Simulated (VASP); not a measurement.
# GaPH2 in VASP: a series of runs

Runs on GaPH2. Level: PBE+D3(BJ). Tasks: single point.

All numbers are computed with VASP 6.6.1; they aren't measurements. Logs are shortened: lines on timing, memory, paths and dates and some standing lists are left out, and cuts for length are marked.

## (1) The cell of the first run

The cell holds a slab with vacuum, 4 atoms: a = 3.645 Å, b = 3.645 Å, c = 32.000 Å, α = 90.00°, β = 90.00°, γ = 120.00°.

## (2) Single point, PBE+D3(BJ)

INCAR

```
  PREC = Accurate
  ENCUT = 400
  EDIFF = 1E-6
  ISMEAR = 0
  SIGMA = 0.02
  LREAL = F
  LASPH = T
  NELM = 120
  ALGO = Normal
  ISIF = 2
  LWAVE = F
  LCHARG = F
  LDIPOL = T
  IDIPOL = 3
  DIPOL = 0.5 0.5 0.501
  GGA = PE
  IVDW = 12
  NBANDS = 18
  GGA_COMPAT = F
  NELMDL = -8
```

KPOINTS

```
Automatic mesh
0
Gamma
  9 9 1
```

POSCAR

```
GaPH2
1.0
    3.6450000000      0.0000000000      0.0000000000
   -1.8225000000      3.1566625968      0.0000000000
    0.0000000000      0.0000000000     32.0000000000
Ga P H
1 1 2
Direct
    0.3333333333      0.6666666667      0.5118176570
    0.6666666667      0.3333333333      0.4886367597
    0.3333333333      0.6666666667      0.5579296116
    0.6666666667      0.3333333333      0.4465233616
```

Potentials or basis: VASP PAW PBE potentials, release 64 (Ga_d, P, H).

Launch:

```console
$ cat potpaw_PBE.64/Ga_d/POTCAR potpaw_PBE.64/P/POTCAR potpaw_PBE.64/H/POTCAR > POTCAR
$ mpirun -np 1 vasp_std > vasp.out
```

OUTCAR:

```text
PREC = Accurate
   ENCUT = 400
   EDIFF = 1E-6
   ISMEAR = 0
   LREAL = F
   LASPH = T
   NELM = 120
   ISIF = 2
   GGA = PE
   IVDW = 12
   NELMDL = -8
 IVDW          = 12

 ion  position               nearest neighbor table
   1  0.333  0.667  0.512-   3 1.48   2 2.23   2 2.23   2 2.23
   2  0.667  0.333  0.489-   4 1.35   1 2.23   1 2.23   1 2.23
   3  0.333  0.667  0.558-   1 1.48
   4  0.667  0.333  0.447-   2 1.35

  LATTYP: Found a hexagonal cell.
 ALAT       =     3.6450000000
 C/A-ratio  =     8.7791495199

  Lattice vectors:

 A1 = (   3.6450000000,   0.0000000000,   0.0000000000)
 A2 = (  -1.8225000000,   3.1566625968,   0.0000000000)
 A3 = (   0.0000000000,   0.0000000000,  32.0000000000)

Analysis of symmetry for initial positions (statically):
=====================================================================
 Subroutine PRICEL returns:
 Original cell was already a primitive cell.

 Routine SETGRP: Setting up the symmetry group for a
 hexagonal supercell.

 Subroutine GETGRP returns: Found  6 space group operations
 (whereof  6 operations were pure point group operations)
 out of a pool of 24 trial point group operations.

The static configuration has the point symmetry C_3v.

Analysis of symmetry for dynamics (positions and initial velocities):
=====================================================================
 Subroutine PRICEL returns:
 Original cell was already a primitive cell.

 Routine SETGRP: Setting up the symmetry group for a
 hexagonal supercell.

 Subroutine GETGRP returns: Found  6 space group operations
 (whereof  6 operations were pure point group operations)
 out of a pool of 24 trial point group operations.

The dynamic configuration has the point symmetry C_3v.

 Subroutine INISYM returns: Found  6 space group operations
 (whereof  6 operations are pure point group operations),
 and found     1 'primitive' translations

----------------------------------------------------------------------------------------

                                     Primitive cell

  volume of cell :     368.1931

  direct lattice vectors                    reciprocal lattice vectors
     3.645000000  0.000000000  0.000000000     0.274348422  0.158395136  0.000000000
    -1.822500000  3.156662597  0.000000000     0.000000000  0.316790271  0.000000000
     0.000000000  0.000000000 32.000000000     0.000000000  0.000000000  0.031250000

  length of vectors
     3.645000000  3.645000000 32.000000000     0.316790271  0.316790271  0.031250000

  position of ions in fractional coordinates (direct lattice)
     0.333333333  0.666666667  0.511817657
     0.666666667  0.333333333  0.488636760
     0.333333333  0.666666667  0.557929612
     0.666666667  0.333333333  0.446523362

  ion indices of the primitive-cell ions
   primitive index   ion index
                 1           1
                 2           2
                 3           3
                 4           4

----------------------------------------------------------------------------------------

 KPOINTS: Automatic mesh

Automatic generation of k-mesh.
 Grid dimensions read from file:
 generate k-points for:    9    9    1

 Generating k-lattice:

  Cartesian coordinates                     Fractional coordinates (reciprocal lattice)
     0.030483158  0.017599460  0.000000000     0.111111111  0.000000000  0.000000000
     0.000000000  0.035198919  0.000000000     0.000000000  0.111111111  0.000000000
     0.000000000  0.000000000  0.031250000     0.000000000  0.000000000  1.000000000

  Length of vectors
     0.035198919  0.035198919  0.031250000

  Shift w.r.t. Gamma in fractional coordinates (k-lattice)
     0.000000000  0.000000000  0.000000000

 Subroutine IBZKPT returns following result:
 ===========================================

 Found     12 irreducible k-points:

 Following reciprocal coordinates:
            Coordinates               Weight
  0.000000  0.000000  0.000000      1.000000
  0.111111 -0.000000  0.000000      6.000000
  0.222222  0.000000  0.000000      6.000000
  0.333333 -0.000000  0.000000      6.000000
  0.444444  0.000000  0.000000      6.000000
  0.111111  0.111111  0.000000      6.000000
  0.222222  0.111111  0.000000     12.000000
  0.333333  0.111111  0.000000     12.000000
  0.444444  0.111111  0.000000      6.000000
  0.222222  0.222222  0.000000      6.000000
  0.333333  0.222222  0.000000     12.000000
  0.333333  0.333333  0.000000      2.000000
   k-points           NKPTS =     12   k-points in BZ     NKDIM =     12   number of bands    NBANDS=     18
   number of dos      NEDOS =    301   number of ions     NIONS =      4
   total plane-waves  NPLWV = 120960
   dimension x,y,z NGX =    24 NGY =   24 NGZ =  210
   dimension x,y,z NGXF=    48 NGYF=   48 NGZF=  420
   ions per type =               1   1   2
   NGX,Y,Z   is equivalent  to a cutoff of  10.95, 10.95, 10.91 a.u.
   NGXF,Y,Z  is equivalent  to a cutoff of  21.89, 21.89, 21.82 a.u.
 SYSTEM =  unknown system
   PREC   = accura    normal or accurate (medium, high low for compatibility)
   ISTART =      0    job   : 0-new  1-cont  2-samecut
   ICHARG =      2    charge: 1-file 2-atom 10-const
   ISPIN  =      1    spin polarized calculation?
   LNONCOLLINEAR =      F non collinear calculations
   LSORBIT =      F    spin-orbit coupling
   LASPH  =      T    aspherical Exc in radial PAW
   ENCUT  =  400.0 eV  29.40 Ry    5.42 a.u.   5.94  5.94 52.18*2*pi/ulx,y,z
   NELM   =    120;   NELMIN=  2; NELMDL= -8     # of ELM steps
   EDIFF  = 0.1E-05   stopping-criterion for ELM
   LREAL  =      F    real-space projection
   EDIFFG = 0.1E-04   stopping-criterion for IOM
   NSW    =      0    number of steps for IOM
   IBRION =     -1    ionic relax: 0-MD 1-quasi-New 2-CG
   NFREE  =      0    steps in history (QN), initial steepest desc. (CG)
   ISIF   =      2    stress and relaxation
   ISYM   =      2    0-nonsym 1-usesym 2-fastsym
   POTIM  = 0.5000    time-step for ionic-motion
   TEBEG  =    0.0;   TEEND  =   0.0 temperature during run
   PSTRESS=    0.0 pullay stress
   NELECT =      20.0000    total number of electrons
   NUPDOWN=      -1.0000    fix difference up-down
   EMIN   =  10.00;   EMAX   =-10.00  energy-range for DOS
   EFERMI =   0.00;   METHOD = LEGACY
   ISMEAR =     0;   SIGMA  =   0.02  broadening in eV -4-tet -1-fermi 0-gaus
   EFERMI_NEDOS =   21; number of points for ismear=-14 and -15
   IALGO  =     38    algorithm
   IMIX   =      4    mixing-type and parameters
     AMIX     =   0.40;   BMIX     =  1.00
     AMIX_MAG =   1.60;   BMIX_MAG =  1.00
  volume/ion in A,a.u.               =      92.05       621.17
  Fermi-wavevector in a.u.,A,eV,Ry     =   0.620002  1.171633  5.230110  0.384402
  Thomas-Fermi vector in A             =   1.678999
   LORBIT       =      0    0 simple, 1 ext, 2 COOP (PROOUT), +10 PAW based schemes
   GGA     = PE    functional components
   LHFCALC =     F    Hartree Fock is set to
   AEXX    =    0.0000 exact exchange contribution
   IVDW    =    12    specifies the selected vdW correction
   LEPSILON=     F    determine dielectric tensor
   LRPA    =     F    only Hartree local field effects (RPA)
 non-spin polarized calculation
 Gauss-broadening in eV      SIGMA  =   0.02
  energy-cutoff  :      400.00
  volume of cell :      368.19
 maximum number of plane-waves:      6744
 NGX is ok and might be reduce to    24
   NGX = 11   NGY = 11   NGZ =105

 dipolmoment           0.000000      0.000000     -0.000007 electrons x Angstroem

 number of electron      19.9999972 magnetization

 dipolmoment           0.000000      0.000000      0.116861 electrons x Angstroem

 Free energy of the ion-electron system (eV)
  ---------------------------------------------------
  ext. energy  EPLUGINS =         0.00000000
  ---------------------------------------------------
  free energy    TOTEN  =       -14.97836103 eV

  energy without entropy =      -14.97836103  energy(sigma->0) =      -14.97836103

 E-fermi :  -3.8510     XC(G=0):  -1.6585

 val. band max:       -4.0036111893   @ k =   0.0000   0.0000   0.0000
 cond. band min:      -0.9502949855   @ k =   0.0000   0.0000   0.0000
 fundamental gap:      3.0533162038
 Fermi energy:        -3.8509673137

 k-point     1 :       0.0000    0.0000    0.0000
  band No.  band energies     occupation
      1     -18.0699      2.00000
      2     -17.9928      2.00000
      3     -17.9928      2.00000
      4     -17.7888      2.00000
      5     -17.7888      2.00000
      6     -16.4040      2.00000
[... 10 lines left out ...]
     17       1.3817      0.00000
     18       1.8247      0.00000

 k-point     2 :       0.1111   -0.0000    0.0000
  band No.  band energies     occupation
      1     -18.0827      2.00000
      2     -17.9847      2.00000
      3     -17.9838      2.00000
      4     -17.7966      2.00000
      5     -17.7893      2.00000
      6     -16.2537      2.00000
[... 10 lines left out ...]
     17       1.8764      0.00000
     18       2.0246      0.00000

 k-point     3 :       0.2222    0.0000    0.0000
  band No.  band energies     occupation
      1     -18.1141      2.00000
      2     -17.9648      2.00000
      3     -17.9609      2.00000
      4     -17.8127      2.00000
      5     -17.7900      2.00000
      6     -15.8284      2.00000
[... 10 lines left out ...]
     17       2.6084      0.00000
     18       2.9563      0.00000

 k-point     4 :       0.3333   -0.0000    0.0000
  band No.  band energies     occupation
      1     -18.1472      2.00000
      2     -17.9447      2.00000
      3     -17.9353      2.00000
      4     -17.8273      2.00000
      5     -17.7899      2.00000
      6     -15.2175      2.00000
[... 123 lines left out ...]
      4     -17.8259      2.00000
      5     -17.7967      2.00000
      6     -14.8985      2.00000
[... 10 lines left out ...]
     17       3.0434      0.00000
     18       3.4303      0.00000

 k-point    11 :       0.3333    0.2222    0.0000
  band No.  band energies     occupation
      1     -18.1586      2.00000
      2     -17.9383      2.00000
      3     -17.9205      2.00000
      4     -17.8260      2.00000
      5     -17.8018      2.00000
      6     -14.4364      2.00000
[... 10 lines left out ...]
     17       4.2629      0.00000
     18       4.5866      0.00000

 k-point    12 :       0.3333    0.3333    0.0000
  band No.  band energies     occupation
      1     -18.1578      2.00000
      2     -17.9327      2.00000
      3     -17.9250      2.00000
      4     -17.8168      2.00000
      5     -17.8129      2.00000
      6     -14.2612      2.00000
[... 10 lines left out ...]
     17       4.9312      0.00000
     18       5.1446      0.00000

------------------------ aborting loop because EDIFF is reached ----------------------------------------

 vacuum level on the upper side and lower side of the slab       (xc-potential included)         0.889        -0.911

 Edisp (eV)   -0.41829

 E8    (eV) :    -0.1717

  FORCE on cell =-STRESS in cart. coord.  units (eV):
  Direction    XX          YY          ZZ          XY          YZ          ZX
  --------------------------------------------------------------------------------------
  -------------------------------------------------------------------------------------
  Total       4.42529     4.42529     5.18183    -0.00000    -0.00000     0.00000
  in kB      19.25647    19.25647    22.54854    -0.00000    -0.00000     0.00000
  external pressure =       20.35 kB  Pullay stress =        0.00 kB

 VOLUME and BASIS-vectors are now :
 -----------------------------------------------------------------------------
  energy-cutoff  :      400.00
  volume of cell :      368.19
      direct lattice vectors                 reciprocal lattice vectors
     3.645000000  0.000000000  0.000000000     0.274348422  0.158395136  0.000000000
    -1.822500000  3.156662597  0.000000000     0.000000000  0.316790271  0.000000000
     0.000000000  0.000000000 32.000000000     0.000000000  0.000000000  0.031250000

 POSITION                                       TOTAL-FORCE (eV/Angst)
 -----------------------------------------------------------------------------------
     -0.00000      2.10444     16.37817         0.000000     -0.000000      0.027997
      1.82250      1.05222     15.63638         0.000000     -0.000000      0.427597
     -0.00000      2.10444     17.85375        -0.000000      0.000000      1.319330
      1.82250      1.05222     14.28875        -0.000000      0.000000     -1.774923
 -----------------------------------------------------------------------------------
    total drift:                               -0.000000     -0.000000     -0.000109

  FREE ENERGIE OF THE ION-ELECTRON SYSTEM (eV)
  ---------------------------------------------------
  free  energy   TOTEN  =       -15.3966486020 eV

  energy  without entropy=      -15.3966486020  energy(sigma->0) =      -15.39664860

 vacuum level on the upper side and lower side of the slab         2.017         0.181
```

It took 54 s on 1 thread of Intel Xeon 6975P-C (Granite Rapids), shared host; peak memory 0.37 GiB.

Results:

- Free energy: -15.3966 eV
- Largest force: 1.775 eV/Å
- Band gap on the k mesh: 3.05 eV
- Dispersion energy per atom: -0.105 eV

Forces in eV/Å, atoms in the order of the input:
```
Ga   0.000  0.000  0.028
P    0.000  0.000  0.428
H    0.000  0.000  1.319
H    0.000  0.000 -1.775
```

## (3) Single point, PBE+D3(BJ)

INCAR

```
SYSTEM = GaPH2
PREC = Accurate
ENCUT = 400
EDIFF = 1E-6
ISMEAR = 0
SIGMA = 0.02
LREAL = .FALSE.
LASPH = .TRUE.
NELM = 120
ALGO = Normal
ISIF = 2
LWAVE = .FALSE.
LCHARG = .FALSE.
LDIPOL = .TRUE.
IDIPOL = 3
DIPOL = 0.5 0.5 0.501
GGA = PE
IVDW = 12
NBANDS = 18
GGA_COMPAT = .FALSE.
NELMDL = -8
```

KPOINTS

```
regular mesh
0
G
  9 9 1
  0 0 0
```

POSCAR

```
GaPH2
1.0
    3.6450000000      0.0000000000      0.0000000000
   -1.8225000000      3.1566625968      0.0000000000
    0.0000000000      0.0000000000     32.0000000000
Ga P H
1 1 2
Direct
    0.3333333333      0.6666666667      0.5123449696
    0.6666666667      0.3333333333      0.4878896107
    0.3333333333      0.6666666667      0.5609921116
    0.6666666667      0.3333333333      0.4434608616
```

Potentials or basis: VASP PAW PBE potentials, release 64 (Ga_d, P, H).

Launch:

```console
$ cat potpaw_PBE.64/Ga_d/POTCAR potpaw_PBE.64/P/POTCAR potpaw_PBE.64/H/POTCAR > POTCAR
$ mpirun -np 1 vasp_std > vasp.out
```

OUTCAR:

```text
SYSTEM = GaPH2
   PREC = Accurate
   ENCUT = 400
   EDIFF = 1E-6
   ISMEAR = 0
   LREAL = .FALSE.
   LASPH = .TRUE.
   NELM = 120
   ISIF = 2
   GGA = PE
   IVDW = 12
   NELMDL = -8
 IVDW          = 12

 ion  position               nearest neighbor table
   1  0.333  0.667  0.512-   3 1.56   2 2.25   2 2.25   2 2.25
   2  0.667  0.333  0.488-   4 1.42   1 2.25   1 2.25   1 2.25
   3  0.333  0.667  0.561-   1 1.56
   4  0.667  0.333  0.443-   2 1.42

  LATTYP: Found a hexagonal cell.
 ALAT       =     3.6450000000
 C/A-ratio  =     8.7791495199

  Lattice vectors:

 A1 = (   3.6450000000,   0.0000000000,   0.0000000000)
 A2 = (  -1.8225000000,   3.1566625968,   0.0000000000)
 A3 = (   0.0000000000,   0.0000000000,  32.0000000000)

Analysis of symmetry for initial positions (statically):
=====================================================================
 Subroutine PRICEL returns:
 Original cell was already a primitive cell.

 Routine SETGRP: Setting up the symmetry group for a
 hexagonal supercell.

 Subroutine GETGRP returns: Found  6 space group operations
 (whereof  6 operations were pure point group operations)
[... 166 lines left out ...]

 k-point     1 :       0.0000    0.0000    0.0000
  band No.  band energies     occupation
      1     -18.0124      2.00000
      2     -17.9918      2.00000
      3     -17.9918      2.00000
      4     -17.7909      2.00000
      5     -17.7909      2.00000
      6     -16.2478      2.00000
[... 229 lines left out ...]
      5     -17.8146      2.00000
      6     -14.0557      2.00000
[... 10 lines left out ...]
     17       4.8041      0.00000
     18       5.1384      0.00000

------------------------ aborting loop because EDIFF is reached ----------------------------------------

 vacuum level on the upper side and lower side of the slab       (xc-potential included)         0.896        -0.918

 Edisp (eV)   -0.41384

 E8    (eV) :    -0.1701

  FORCE on cell =-STRESS in cart. coord.  units (eV):
  Direction    XX          YY          ZZ          XY          YZ          ZX
  --------------------------------------------------------------------------------------
  -------------------------------------------------------------------------------------
  Total       4.06293     4.06293     0.43149    -0.00000     0.00000     0.00000
  in kB      17.67968    17.67968     1.87762    -0.00000     0.00000     0.00000
  external pressure =       12.41 kB  Pullay stress =        0.00 kB

 VOLUME and BASIS-vectors are now :
 -----------------------------------------------------------------------------
  energy-cutoff  :      400.00
  volume of cell :      368.19
      direct lattice vectors                 reciprocal lattice vectors
     3.645000000  0.000000000  0.000000000     0.274348422  0.158395136  0.000000000
    -1.822500000  3.156662597  0.000000000     0.000000000  0.316790271  0.000000000
     0.000000000  0.000000000 32.000000000     0.000000000  0.000000000  0.031250000

 POSITION                                       TOTAL-FORCE (eV/Angst)
 -----------------------------------------------------------------------------------
     -0.00000      2.10444     16.39504         0.000000     -0.000000      0.948202
      1.82250      1.05222     15.61247        -0.000000     -0.000000     -0.923545
     -0.00000      2.10444     17.95175        -0.000000     -0.000000     -0.052158
      1.82250      1.05222     14.19075        -0.000000      0.000000      0.027500
 -----------------------------------------------------------------------------------
    total drift:                               -0.000001     -0.000001      0.000507

  FREE ENERGIE OF THE ION-ELECTRON SYSTEM (eV)
  ---------------------------------------------------
  free  energy   TOTEN  =       -15.5512678282 eV

  energy  without entropy=      -15.5512678282  energy(sigma->0) =      -15.55126783

 vacuum level on the upper side and lower side of the slab         2.031         0.181
```

OSZICAR:

```text
N       E                     dE             d eps       ncg     rms          rms(c)
DAV:   1     0.856532354940E+02    0.85653E+02   -0.72986E+03   520   0.675E+02
DAV:   2    -0.691644981025E+01   -0.92570E+02   -0.88622E+02   520   0.162E+02
DAV:   3    -0.156733804977E+02   -0.87569E+01   -0.87285E+01   598   0.541E+01
[... 18 lines left out ...]
DAV:  22    -0.151374120222E+02   -0.30883E-04   -0.12289E-06   420   0.417E-03    0.879E-04
DAV:  23    -0.151374205056E+02   -0.84834E-05   -0.16305E-07   408   0.201E-03    0.668E-04
DAV:  24    -0.151374286636E+02   -0.81580E-05   -0.29611E-07   392   0.223E-03    0.382E-04
DAV:  25    -0.151374299161E+02   -0.12525E-05   -0.44143E-08   406   0.131E-03    0.235E-04
DAV:  26    -0.151374305314E+02   -0.61525E-06   -0.12482E-08   386   0.686E-04
   1 F= -.15551268E+02 E0= -.15551268E+02  d E =-.211200E-15
```

Run time: 56 s. Hardware: 1 thread of Intel Xeon 6975P-C (Granite Rapids), shared host; peak memory 0.37 GiB.

What came out:

```
Free energy                : -15.5513 eV
Largest force              : 0.948 eV/Å
Band gap on the k mesh     : 3.05 eV (least direct gap 3.11 eV)
Dispersion energy per atom : -0.103 eV
```

Forces on the atoms (eV/Å):
```
Ga   0.000  0.000  0.948
P    0.000  0.000 -0.924
H    0.000  0.000 -0.052
H    0.000  0.000  0.028
```
